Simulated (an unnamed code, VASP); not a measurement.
MgZn23O24: VASP beside the unnamed code

```xyz
48
Lattice="6.4986 0.0000 0.0000 -4.8740 8.4419 0.0000 0.0000 0.0000 10.4114" Properties=species:S:1:pos:R:3 pbc="T T T"
Mg    0.0002    1.8773    2.5909
Zn    0.0000    1.8760    7.8181
Zn   -1.6203    4.6897    2.5961
Zn   -1.6247    4.6898    7.8018
Zn   -3.2447    7.5080    2.5968
Zn   -3.2494    7.5041    7.8007
Zn    3.2492    1.8630    2.5931
Zn    3.2493    1.8761    7.8026
Zn    1.6203    4.6937    2.5949
Zn    1.6247    4.6897    7.8026
Zn   -0.0046    7.5080    2.5960
Zn    0.0001    7.5042    7.8010
Zn    1.6313    0.9333    0.0017
Zn    1.6173    0.9435    5.2037
Zn    0.0001    3.7613    0.0025
Zn    0.0001    3.7421    5.2041
Zn   -1.6251    6.5652   -0.0074
Zn   -1.6242    6.5664    5.1987
Zn    4.8673    0.9333    0.0017
Zn    4.8813    0.9438    5.2036
Zn    3.2492    3.7518   -0.0025
Zn    3.2492    3.7518    5.1975
Zn    1.6251    6.5672   -0.0050
Zn    1.6242    6.5642    5.1981
O     1.6127    0.9440    1.9839
O     1.6219    0.9402    7.1851
O     0.0006    3.7406    1.9842
O     0.0002    3.7484    7.1856
O    -1.6251    6.5649    1.9761
O    -1.6245    6.5659    7.1811
O     4.8860    0.9443    1.9839
O     4.8767    0.9402    7.1851
O     3.2487    3.7493    1.9805
O     3.2492    3.7518    7.1808
O     1.6250    6.5691    1.9780
O     1.6245    6.5654    7.1809
O     0.0000    1.8759    4.5559
O     0.0000    1.8765    9.8023
O    -1.6226    4.6893    4.5805
O    -1.6253    4.6896    9.7844
O    -3.2495    7.5057    4.5808
O    -3.2487    7.5039    9.7832
O     3.2493    1.8739    4.5804
O     3.2493    1.8754    9.7853
O     1.6226    4.6883    4.5795
O     1.6253    4.6913    9.7855
O     0.0002    7.5066    4.5799
O    -0.0007    7.5033    9.7837
```

Alike in both runs: functional PBE; k mesh 3 × 2 × 2; occupations fermi-dirac, width 0.01 eV; no spin polarisation.

The unnamed code relaxed the structure, and its values are those at the end. VASP's run is a single point on that final structure, the one shown.

|  | VASP | unnamed code |
| --- | --- | --- |
| version | VASP 6.6.1 | unnamed code |
| potentials or method | VASP PAW PBE potentials, release 64 (Mg, Zn, O) | plane-wave PAW, scalar-relativistic |
| plane-wave cutoff (eV) | 520 | 420 |
| valence electrons in the cell | 422 | 430 |

```tsv
	VASP	unnamed code	unnamed code less VASP
gap on the k mesh at the Fermi level (eV)	0.88	0.89	+0.015
pressure (GPa)	5.8	4.8	-0.96
rms of the force components (eV/Å)	0.011	0.008	-0.0036
```

VASP's potentials hold 422 valence electrons a cell and the unnamed code's 430, so a difference there can come from the potentials and not from the codes. The unnamed code's warnings: stress scf threshold loose.

Run times:

- unnamed code: 130 s of wall time on 4 threads of an Arm Neoverse V2, started by `dft run input.yaml --threads 4 --pin off --max-ram 8192MiB --backend cpu --events-out ev --progress --plain --runs-dir out`.

Each time is that of a single run on a host shared with other jobs, which can slow it. The unnamed code's time covers its whole relaxation, of 3 steps. The unnamed code was a development build. These times show the scale of the cost.
